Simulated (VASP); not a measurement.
A run of VASP 6.6.1:

File INCAR:

```
  PREC = Accurate
  ENCUT = 520
  EDIFF = 1E-6
  ISMEAR = -1
  SIGMA = 0.0689
  LREAL = Auto
  LASPH = T
  NELM = 100
  ALGO = Normal
  ISIF = 2
  LWAVE = F
  LCHARG = F
  GGA = PS
  NBANDS = 74
```

KPOINTS

```
Automatic mesh
0
Gamma
  2 2 2
  0.5 0.5 0.5
```

The input POSCAR:

```
ZrB
1.0
   -4.6807955995      4.6807955995      0.0000000000
   -4.6807955995      0.0000000000      4.6807955995
    0.0000000000      4.6807955995      4.6807955995
Zr B
8 8
Direct
    0.0022366924      0.0202176100     -0.0122928888
    0.4870946512      0.0161456527     -0.0066340218
    0.0047890363      0.5021784118      0.0017008861
    0.0087187101     -0.0310585021      0.5137411897
    0.4883134611      0.4911108488      0.0154581627
    0.5018235576     -0.0011601660      0.5065821503
   -0.0078700296      0.5057606019      0.4875718137
    0.5181702444      0.4952549093      0.4932543947
    0.7317438729      0.7447675135      0.7642964586
    0.2738100762      0.7502788629      0.7349701406
    0.7454409033      0.2555141481      0.7636367417
    0.7514137127      0.7514169173      0.2372609477
    0.2451476412      0.2798235839      0.7324374515
    0.2292537619      0.7473515828      0.2493599593
    0.7530439911      0.2425820517      0.2599226935
    0.2424985189      0.2413517053      0.2633332248
```

Potentials or basis: VASP PAW PBE potentials, release 64 (Zr_sv, B).

Command:

```console
$ cat potpaw_PBE.64/Zr_sv/POTCAR potpaw_PBE.64/B/POTCAR > POTCAR
$ mpirun -np 1 vasp_std > vasp.out
```

Hardware: 1 thread of AMD EPYC 9R14 (Zen 4), on a shared host.

**Question.** How long does it take, and how much memory?

**Answer.** Wall time 8.2 min on 1 thread of AMD EPYC 9R14 (Zen 4) (shared host), peak memory 0.4 GiB. Counts: scf iterations 16, k points 16.
